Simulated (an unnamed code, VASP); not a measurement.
# Two plane-wave programs on TiO2

```xyz
6
Lattice="2.7060 -2.7067 0.0000 2.7060 2.7067 0.0000 -2.6335 0.0000 4.7966" Properties=species:S:1:pos:R:3 pbc="T T T"
Ti    2.0477    1.9807    1.1992
Ti    0.7309   -1.9807    3.5975
O    -0.6205   -0.6563    3.2001
O     3.3990    0.6563    1.5966
O     2.0823   -0.6563    3.9949
O     0.6963    0.6563    0.8018
```

Alike in both runs: task single point; functional PBE; k mesh 4 × 4 × 2; occupations gaussian, width 0.02 eV; no spin polarisation.

|  | VASP | unnamed code |
| --- | --- | --- |
| version | VASP 6.6.1 | unnamed code |
| potentials or method | VASP PAW PBE potentials, release 64 (Ti_sv, O) | scalar-relativistic, plane waves, PAW |
| plane-wave cutoff (eV) | 520 | 420 |
| valence electrons in the cell | 48 | 48 |

VASP gave:

| Item | Value |
| --- | --- |
| gap on the k mesh at the Fermi level (eV) | 2.05 |
| least direct gap on the mesh (eV) | 2.48 |
| pressure (GPa) | -1.0 |
| traceless stress, the component that is largest in VASP (GPa) | 0.50 |
| rms of the force components (eV/Å) | 0.050 |

Problem. What did the unnamed code give for the same quantities?

Solution. gap on the k mesh at the Fermi level (eV): 2.07; least direct gap on the mesh (eV): 2.50; pressure (GPa): -1.6; traceless stress, the component that is largest in VASP (GPa): 0.45; rms of the force components (eV/Å): 0.060.

Atom by atom the forces differ by 0.012 eV/Å (rms over components).

The k mesh is coarse, so the values compare programs but aren't converged.

Time and hardware:

- unnamed code: 0.91 s of wall time on 1 thread of an Intel Xeon 6975P-C (Granite Rapids), started by `dft run input.yaml --threads 1 --pin off --max-ram 2560MiB --backend cpu --events-out ev --progress --plain --runs-dir out`.

Each run was timed once on a host shared with other jobs, which can slow it. A run may also have computed things that aren't shown. The unnamed code was a development build.
